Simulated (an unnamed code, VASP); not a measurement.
# ZrO2: VASP beside the unnamed code

POSCAR

```
ZrO2
1.0
    0.0000000000      2.4683721782      2.4683721782
    2.4683721782      0.0000000000      2.4683721782
    2.4683721782      2.4683721782      0.0000000000
Zr O
1 2
Direct
    0.0000000000      0.0000000000      0.0000000000
    0.2500000000      0.2500000000      0.2500000000
    0.7500000000      0.7500000000      0.7500000000
```

File INCAR.step1:

```
ALGO = Normal ; EDIFF = 1E-5
ENCUT = 660 ; GGA = PE
GGA_COMPAT = F ; ISMEAR = 0
LASPH = T ; LCHARG = F
LMAXMIX = 4 ; LREAL = F
LSORBIT = T ; LWAVE = T
MAGMOM = 0 0 0 0 0 0 0 0 0 ; NBANDS = 37
NELM = 200 ; PREC = Accurate
SIGMA = 0.01
```

File INCAR.step2:

```
ALGO = Normal ; EDIFF = 1E-6
ENCUT = 660 ; GGA_COMPAT = F
ISIF = 2 ; ISMEAR = 0
ISTART = 1 ; LASPH = T
LCHARG = F ; LMAXMIX = 4
LMIXTAU = T ; LORBIT = 11
LORBMOM = T ; LREAL = F
LSORBIT = T ; LWAVE = F
MAGMOM = 0 0 0 0 0 0 0 0 0 ; METAGGA = R2SCAN
NBANDS = 37 ; NELM = 200
PREC = Accurate ; SIGMA = 0.01
```

KPOINTS

```
k-points
0
Gamma
  8 8 8
```

Input for the unnamed code:

```yaml
crystal:
  lattice:
    - [0.0, 2.4683721782, 2.4683721782]
    - [2.4683721782, 0.0, 2.4683721782]
    - [2.4683721782, 2.4683721782, 0.0]
  atoms:
    - { symbol: Zr, position: [0.0, 0.0, 0.0] }
    - { symbol: O, position: [0.25, 0.25, 0.25] }
    - { symbol: O, position: [0.75, 0.75, 0.75] }
kpoints:
  mp_grid: { grid: [8, 8, 8] }
  band_path:
    path:
      - [0.0, 0.0, 0.0]
      - [0.5, 0.0, 0.5]
      - [0.625, 0.25, 0.625]
      - [0.375, 0.375, 0.75]
      - [0.5, 0.5, 0.5]
      - [0.5, 0.25, 0.75]
      - [0.0, 0.5, 0.5]
    npoints: 1
hamiltonian:
  xc: r2scan
scf:
  occupations: { method: fixed }
  n_extra_bands: 8
magnetization:
  noncollinear: true
  spin_orbit: true
output:
  forces: true
  stress: true
  eigenvalues: true
```

Change from the starting cell: hydrostatic strain -3.0%.

Alike in both runs: task single point; functional r2SCAN; k mesh 8 × 8 × 8; non-collinear spin, spin-orbit coupling.

|  | VASP | unnamed code |
| --- | --- | --- |
| version | VASP 6.6.1 | unnamed code |
| potentials or method | VASP PAW PBE potentials, release 64 (Zr_sv, O) | plane waves, PAW |
| plane-wave cutoff (eV) | 660 | 500 |
| occupations | gaussian, width 0.01 eV | fixed |
| valence electrons in the cell | 24 | 24 |

VASP gave:

- pressure (GPa): 28.6

Question: What did the unnamed code give for the same quantities?

Answer: Pressure (GPa): 28.4.

VASP's potentials were made for PBE, not for r2SCAN. Both programs put the cell under a high pressure, so it lies far from rest at this level.

Time and hardware:

- unnamed code: 4.2 s of wall time on 1 NVIDIA H100 GPU, with 2 threads of an AMD EPYC 7R13 (Zen 3).

Each time is that of a single run on a shared host, so it is rough. A time includes anything else that the run computed. The unnamed code was a development build. These times show the scale of the cost.
